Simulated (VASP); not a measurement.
# Er2O (P-3m1) in VASP: relaxation of cell and atoms with PBE

Aim: the relaxation of cell and atoms of Er2O with PBE.

All numbers are computed with VASP 6.6.1; they aren't measurements. Logs are shortened: lines on timing, memory, paths and dates and some standing lists are left out, and cuts for length are marked.

### Step 1. The cell of the first run

Symmetry: P-3m1, No. 164, trigonal system. The conventional cell has a = 3.466 Å, b = 3.466 Å, c = 5.650 Å, α = 90.00°, β = 90.00°, γ = 120.00°. Within 3.2 Å of Er (site symmetry 3m) lie 3 O at 2.41 Å. Within 3.2 Å of O (site symmetry -3m) lie 6 Er at 2.41 Å.

The cell was generated, and may not be a known phase.

### Step 2. Relaxation of cell and atoms, PBE

INCAR reads:

```
SYSTEM = Er2O
ALGO     = Normal         ! electronic algorithm
EDIFF    = 1E-7           ! SCF threshold, eV
EDIFFG   = -0.01          ! ionic threshold
ENCUT    = 600            ! plane-wave cutoff, eV
GGA      = PE             ! functional
GGA_COMPAT= .FALSE.      
IBRION   = 2              ! ionic algorithm
ISIF     = 3              ! what is computed and relaxed
ISMEAR   = 0              ! smearing method
LASPH    = .TRUE.         ! aspherical terms in the spheres
LCHARG   = .FALSE.        ! write CHGCAR
LMAXMIX  = 6              ! l up to which the mixer works
LREAL    = .FALSE.        ! projectors in reciprocal space
LWAVE    = .FALSE.        ! write WAVECAR
NELM     = 200            ! most SCF steps
NELMIN   = 4            
NSW      = 100            ! ionic steps
PREC     = Accurate       ! precision mode
SIGMA    = 0.1            ! smearing width, eV
```

KPOINTS reads:

```
k-points
0
G
  18 18 8
  0 0 0
```

POSCAR reads:

```
Er2O
1.0
    3.4662897914      0.0000000000      0.0000000000
   -1.7331448957      3.0018950163      0.0000000000
    0.0000000000      0.0000000000      5.6496786384
Er O
2 1
Direct
    0.3333333333      0.6666666667      0.2380879528
    0.6666666667      0.3333333333      0.7619120472
    0.0000000000      0.0000000000      0.0000000000
```

Potentials or basis: VASP PAW PBE potentials, release 64 (Er_3, O), 4f in core.

The run is started by

```
$ cat potpaw_PBE.64/Er_3/POTCAR potpaw_PBE.64/O/POTCAR > POTCAR
$ mpirun -np 1 vasp_std > vasp.out
```

OUTCAR:

```text
SYSTEM = Er2O
   EDIFF = 1E-7
   EDIFFG = -0.01
   ENCUT = 600
   GGA = PE
   IBRION = 2
   ISIF = 3
   ISMEAR = 0
   LASPH = .TRUE.
   LREAL = .FALSE.
   NELM = 200
   NELMIN = 4
   NSW = 100
   PREC = Accurate

 ion  position               nearest neighbor table
   1  0.333  0.667  0.238-   3 2.41   3 2.41   3 2.41   2 3.35   2 3.35   2 3.35   2 3.57   2 3.57
                             2 3.57
   2  0.667  0.333  0.762-   3 2.41   3 2.41   3 2.41   1 3.35   1 3.35   1 3.35   1 3.57   1 3.57
                             1 3.57
   3  0.000  0.000  0.000-   1 2.41   2 2.41   2 2.41   1 2.41   2 2.41   1 2.41

  LATTYP: Found a hexagonal cell.
 ALAT       =     3.4662897914
 C/A-ratio  =     1.6298921840

  Lattice vectors:

 A1 = (   3.4662897914,   0.0000000000,   0.0000000000)
 A2 = (  -1.7331448957,   3.0018950163,   0.0000000000)
 A3 = (   0.0000000000,   0.0000000000,   5.6496786384)

Analysis of symmetry for initial positions (statically):
=====================================================================
 Subroutine PRICEL returns:
 Original cell was already a primitive cell.

 Routine SETGRP: Setting up the symmetry group for a
 hexagonal supercell.

 Subroutine GETGRP returns: Found 12 space group operations
 (whereof 12 operations were pure point group operations)
 out of a pool of 24 trial point group operations.

The static configuration has the point symmetry D_3d.

Analysis of symmetry for dynamics (positions and initial velocities):
=====================================================================
 Subroutine PRICEL returns:
 Original cell was already a primitive cell.

 Routine SETGRP: Setting up the symmetry group for a
 hexagonal supercell.

 Subroutine GETGRP returns: Found 12 space group operations
 (whereof 12 operations were pure point group operations)
 out of a pool of 24 trial point group operations.

The dynamic configuration has the point symmetry D_3d.

 Subroutine INISYM returns: Found 12 space group operations
 (whereof 12 operations are pure point group operations),
 and found     1 'primitive' translations

----------------------------------------------------------------------------------------

                                     Primitive cell

  volume of cell :      58.7874

  direct lattice vectors                    reciprocal lattice vectors
     3.466289791  0.000000000  0.000000000     0.288492902  0.166561454  0.000000000
    -1.733144896  3.001895016  0.000000000     0.000000000  0.333122909  0.000000000
     0.000000000  0.000000000  5.649678638     0.000000000  0.000000000  0.177001218

  length of vectors
     3.466289791  3.466289791  5.649678638     0.333122909  0.333122909  0.177001218

  position of ions in fractional coordinates (direct lattice)
     0.333333333  0.666666667  0.238087953
     0.666666667  0.333333333  0.761912047
     0.000000000  0.000000000  0.000000000

  ion indices of the primitive-cell ions
   primitive index   ion index
                 1           1
                 2           2
                 3           3

----------------------------------------------------------------------------------------

 KPOINTS: k-points

Automatic generation of k-mesh.
 Grid dimensions read from file:
 generate k-points for:   18   18    8

 Generating k-lattice:

  Cartesian coordinates                     Fractional coordinates (reciprocal lattice)
     0.016027383  0.009253414  0.000000000     0.055555556  0.000000000  0.000000000
     0.000000000  0.018506828  0.000000000     0.000000000  0.055555556  0.000000000
     0.000000000  0.000000000  0.022125152     0.000000000  0.000000000  0.125000000

  Length of vectors
     0.018506828  0.018506828  0.022125152

  Shift w.r.t. Gamma in fractional coordinates (k-lattice)
     0.000000000  0.000000000  0.000000000

 Subroutine IBZKPT returns following result:
 ===========================================

 Found    266 irreducible k-points:

 Following reciprocal coordinates:
            Coordinates               Weight
  0.000000  0.000000  0.000000      1.000000
  0.055556 -0.000000  0.000000      6.000000
  0.111111 -0.000000  0.000000      6.000000
  0.166667 -0.000000  0.000000      6.000000
  0.222222 -0.000000  0.000000      6.000000
  0.277778 -0.000000  0.000000      6.000000
[... 16 lines left out ...]
  0.333333  0.111111  0.000000     12.000000
  0.388889  0.111111  0.000000     12.000000
 [... further k-points ...]
   k-points           NKPTS =    266   k-points in BZ     NKDIM =    266   number of bands    NBANDS=     16
   number of dos      NEDOS =    301   number of ions     NIONS =      3
   total plane-waves  NPLWV =  37632
   dimension x,y,z NGX =    28 NGY =   28 NGZ =   48
   dimension x,y,z NGXF=    56 NGYF=   56 NGZF=   96
   ions per type =               2   1
   NGX,Y,Z   is equivalent  to a cutoff of  13.43, 13.43, 14.12 a.u.
   NGXF,Y,Z  is equivalent  to a cutoff of  26.86, 26.86, 28.25 a.u.
 SYSTEM =  Er2O
   PREC   = accura    normal or accurate (medium, high low for compatibility)
   ISTART =      0    job   : 0-new  1-cont  2-samecut
   ICHARG =      2    charge: 1-file 2-atom 10-const
   ISPIN  =      1    spin polarized calculation?
   LNONCOLLINEAR =      F non collinear calculations
   LSORBIT =      F    spin-orbit coupling
   LASPH  =      T    aspherical Exc in radial PAW
   ENCUT  =  600.0 eV  44.10 Ry    6.64 a.u.   6.92  6.92 11.28*2*pi/ulx,y,z
   NELM   =    200;   NELMIN=  4; NELMDL= -5     # of ELM steps
   EDIFF  = 0.1E-06   stopping-criterion for ELM
   LREAL  =      F    real-space projection
   EDIFFG = -.1E-01   stopping-criterion for IOM
   NSW    =    100    number of steps for IOM
   IBRION =      2    ionic relax: 0-MD 1-quasi-New 2-CG
   NFREE  =      1    steps in history (QN), initial steepest desc. (CG)
   ISIF   =      3    stress and relaxation
   ISYM   =      2    0-nonsym 1-usesym 2-fastsym
   POTIM  = 0.5000    time-step for ionic-motion
   TEBEG  =    0.0;   TEEND  =   0.0 temperature during run
   PSTRESS=    0.0 pullay stress
   NELECT =      24.0000    total number of electrons
   NUPDOWN=      -1.0000    fix difference up-down
   EMIN   =  10.00;   EMAX   =-10.00  energy-range for DOS
   EFERMI =   0.00;   METHOD = LEGACY
   ISMEAR =     0;   SIGMA  =   0.10  broadening in eV -4-tet -1-fermi 0-gaus
   EFERMI_NEDOS =   21; number of points for ismear=-14 and -15
   IALGO  =     38    algorithm
   IMIX   =      4    mixing-type and parameters
     AMIX     =   0.40;   BMIX     =  1.00
     AMIX_MAG =   1.60;   BMIX_MAG =  1.00
  volume/ion in A,a.u.               =      19.60       132.24
  Fermi-wavevector in a.u.,A,eV,Ry     =   1.214462  2.295000 20.067472  1.474918
  Thomas-Fermi vector in A             =   2.349881
   LORBIT       =      0    0 simple, 1 ext, 2 COOP (PROOUT), +10 PAW based schemes
   GGA     = PE    functional components
   LHFCALC =     F    Hartree Fock is set to
   AEXX    =    0.0000 exact exchange contribution
   IVDW    =     0    specifies the selected vdW correction
   LEPSILON=     F    determine dielectric tensor
   LRPA    =     F    only Hartree local field effects (RPA)
 conjugate gradient relaxation of ions
 non-spin polarized calculation
 Gauss-broadening in eV      SIGMA  =   0.10
  energy-cutoff  :      600.00
  volume of cell :       58.79
 maximum number of plane-waves:      1978
   NGX = 13   NGY = 13   NGZ = 23

--------------------------------------- Ionic step        1  -------------------------------------------

 number of electron      24.0000004 magnetization

 Free energy of the ion-electron system (eV)
  ---------------------------------------------------
  ext. energy  EPLUGINS =         0.00000000
  ---------------------------------------------------
  free energy    TOTEN  =       -19.40040371 eV

  energy without entropy =      -19.38320235  energy(sigma->0) =      -19.39180303

------------------------ aborting loop because EDIFF is reached ----------------------------------------

  FORCE on cell =-STRESS in cart. coord.  units (eV):
  Direction    XX          YY          ZZ          XY          YZ          ZX
  --------------------------------------------------------------------------------------
  -------------------------------------------------------------------------------------
  Total        0.2980446      0.2980446      0.1165084      0.0000000     -0.0000000      0.0000000
  in kB        8.1228372      8.1228372      3.1752930      0.0000000     -0.0000000      0.0000000
  external PRESSURE =       6.4736558 kB  Pullay stress =       0.0000000 kB
[... 170 lines left out ...]
  energy  without entropy=      -19.3841851576  energy(sigma->0) =      -19.39284741

--------------------------------------- Ionic step        6  -------------------------------------------

 number of electron      24.0000006 magnetization

 Free energy of the ion-electron system (eV)
  ---------------------------------------------------
  ext. energy  EPLUGINS =         0.00000000
  ---------------------------------------------------
  free energy    TOTEN  =       -19.40153945 eV

  energy without entropy =      -19.38422667  energy(sigma->0) =      -19.39288306

 E-fermi :   4.1119     XC(G=0): -10.6610

 val. band max:        4.1090729907   @ k =  -0.0556   0.1667   0.2500
 cond. band min:       4.1119779230   @ k =   0.2778   0.2222   0.1250
 fundamental gap:      0.0029049323
 Fermi energy:         4.1119033232

 k-point     1 :       0.0000    0.0000    0.0000
  band No.  band energies     occupation
      1     -21.1345      2.00000
      2     -20.2570      2.00000
      3     -20.2570      2.00000
      4     -20.1850      2.00000
      5     -20.1700      2.00000
      6     -20.1700      2.00000
[... 8 lines left out ...]
     15       6.5048      0.00000
     16       7.4021      0.00000
[... 420 lines left out ...]
  band No.  band energies     occupation
      1     -21.0207      2.00000
      2     -20.7131      2.00000
      3     -20.5528      2.00000
      4     -20.4730      2.00000
      5     -20.3372      2.00000
      6     -20.2793      2.00000
[... 8 lines left out ...]
     15       7.3372      0.00000
     16       8.1158      0.00000

 [... further k-points ...]

------------------------ aborting loop because EDIFF is reached ----------------------------------------

  FORCE on cell =-STRESS in cart. coord.  units (eV):
  Direction    XX          YY          ZZ          XY          YZ          ZX
  --------------------------------------------------------------------------------------
  -------------------------------------------------------------------------------------
  Total        0.0011259      0.0011259     -0.0284092     -0.0000000     -0.0000000      0.0000000
  in kB        0.0304719      0.0304719     -0.7688471     -0.0000000     -0.0000000      0.0000000
  external PRESSURE =      -0.2359677 kB  Pullay stress =       0.0000000 kB
[... 18 lines left out ...]
  FREE ENERGIE OF THE ION-ELECTRON SYSTEM (eV)
  ---------------------------------------------------
  free  energy   TOTEN  =       -19.4015394527 eV

  energy  without entropy=      -19.3842266736  energy(sigma->0) =      -19.39288306

 reached required accuracy - stopping structural energy minimisation
```

Wall time 14 min (1 thread of Intel Xeon Platinum 8488C (Sapphire Rapids), shared host); peak memory 0.42 GiB.

Results:

```yaml
Free_energy: -19.4015 eV
Relaxed_volume: 19.73 Å³/atom
Relaxed_cell: a = 3.480 Å, b = 3.480 Å, c = 5.646 Å, α = 90.00°, β = 90.00°, γ = 120.00°
Space_group_after_relaxing_to_0.1_Å: P-3m1 (No. 164)
Energy_gained_by_relaxing: 0.4 meV/atom
Ionic_steps: 6
Pressure_after_relaxing: 0.0 GPa
Largest_force_after_relaxing: 0.008 eV/Å
Band_gap_on_the_k_mesh: zero (bands 12 and 13 overlap by 0.78 eV)
```

Forces on the atoms (eV/Å):
```
Er   0.000  0.000 -0.008
Er   0.000  0.000  0.008
O    0.000  0.000  0.000
```

Step by step:
| step | energy change (eV) | largest force (eV/Å) | pressure (GPa) | volume (Å³) |
| --- | --- | --- | --- | --- |
| 1 | 0.0000 | 0.0302 | 0.65 | 58.79 |
| 2 | -0.0007 | 0.0237 | -0.43 | 59.46 |
| 3 | -0.0010 | 0.0045 | -0.04 | 59.22 |
| 4 | -0.0010 | 0.0053 | -0.05 | 59.23 |
| 5 | -0.0011 | 0.0065 | -0.04 | 59.21 |
| 6 | -0.0011 | 0.0076 | -0.02 | 59.20 |

Final structure:
```
Er O
1.0
     3.47967    0.00000    0.00000
    -1.73983    3.01348    0.00000
     0.00000    0.00000    5.64576
Er O
2 1
Direct
  0.33333 0.66667 0.23821
  0.66667 0.33333 0.76179
  0.00000 0.00000 0.00000
```

Levels at points of the mesh, in eV from the Fermi level:
| k point | band 8 | band 9 | band 10 | band 11 | band 12 | band 13 | band 14 | band 15 | band 16 |
| --- | --- | --- | --- | --- | --- | --- | --- | --- | --- |
| (0.00, 0.00, 0.00) | -6.28 | -5.35 | -5.35 | -3.70 | 0.51 | 1.95 | 2.39 | 2.39 | 3.29 |
| (0.50, 0.00, 0.00) | -6.33 | -5.37 | -5.33 | -1.32 | -0.22 | -0.05 | 2.82 | 3.46 | 3.83 |
| (0.00, 0.00, 0.50) | -6.54 | -5.38 | -5.38 | -1.80 | -1.13 | 1.82 | 1.82 | 1.97 | 2.02 |
| (0.50, 0.00, 0.50) | -6.32 | -5.35 | -5.33 | -0.66 | -0.24 | -0.11 | 1.17 | 3.63 | 4.22 |

Caveat: spin-orbit coupling is left out, which moves the levels of the heavy elements; the 4f electrons are frozen in the core, so they carry no moment and show no levels; the run has no spin polarisation. Spin polarisation is off, so any magnetic state and its effect on volume and gap are missing.
